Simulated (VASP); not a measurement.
A run of VASP 6.6.1 is set up as follows.

The input INCAR:

```
SYSTEM = Dy3GaS2
  PREC = Accurate
  ENCUT = 500
  EDIFF = 1E-7
  ISMEAR = 0
  SIGMA = 0.2
  LREAL = .FALSE.
  LASPH = .TRUE.
  NELM = 200
  ALGO = Normal
  ISIF = 3
  LWAVE = .FALSE.
  LCHARG = .FALSE.
  GGA = PE
  IBRION = 2
  NSW = 36
  EDIFFG = -0.08
  GGA_COMPAT = .FALSE.
  NELMIN = 4
  LMAXMIX = 6
```

The input KPOINTS:

```
regular mesh
0
G
  4 4 2
  0 0 0
```

The input POSCAR:

```
Dy3GaS2
1.0
    4.9198994300      0.0000000000      0.0000000000
   -2.4599497200      4.2607578900      0.0000000000
    0.0000000000      0.0000000000      7.8438683600
Dy Ga S
3 1 2
Direct
    0.6666666700      0.3333333300      0.6446337100
    0.3333333300      0.6666666700      0.3553662900
    0.0000000000      0.0000000000      0.5000000000
    0.0000000000      0.0000000000      0.0000000000
    0.6666666700      0.3333333300      0.2545920000
    0.3333333300      0.6666666700      0.7454080000
```

Potentials or basis: VASP PAW PBE potentials, release 64 (Dy_3, Ga_d, S), 4f in core.

Launch:

```console
$ cat potpaw_PBE.64/Dy_3/POTCAR potpaw_PBE.64/Ga_d/POTCAR potpaw_PBE.64/S/POTCAR > POTCAR
$ mpirun -np 1 vasp_std > vasp.out
```

Problem. Estimate the band gap on the k mesh.

Solution. Zero (bands 26 and 27 overlap by 0.42 eV).

Problem. What does it give for the space group after relaxing (to 0.1 Å)?

Solution. P-3m1 (No. 164).

Problem. Predict the relaxed cell.

Solution. a = 5.186 Å, b = 5.186 Å, c = 5.585 Å, α = 90.00°, β = 90.00°, γ = 120.00°.

Problem. What does it give for the relaxed volume?

Solution. 21.68 Å³/atom.

Forces on the atoms (eV/Å):
```
Dy   0.000  0.000 -0.038
Dy   0.000  0.000  0.038
Dy   0.000  0.000  0.000
Ga   0.000  0.000  0.000
S    0.000  0.000  0.018
S    0.000  0.000 -0.018
```

Caveat: the k points lie up to 0.56 Å⁻¹ apart in the final cell; the volume moved by over 15 % at a fixed basis, so the end points are rough; spin-orbit coupling is left out, which moves the levels of the heavy elements; the 4f electrons are frozen in the core, so they carry no moment and show no levels; the run has no spin polarisation; the relaxation stopped at a loose force limit of 0.08 eV/Å, so its end isn't a converged minimum. Spin polarisation is off, so any magnetic state and its effect on volume and gap are missing.

Time and hardware: the PBE cell relaxation behind this (6 atoms in its input) took 17 min of wall time on one MPI rank of Intel Xeon Platinum 8488C (Sapphire Rapids). The host was shared, so the time is rough.
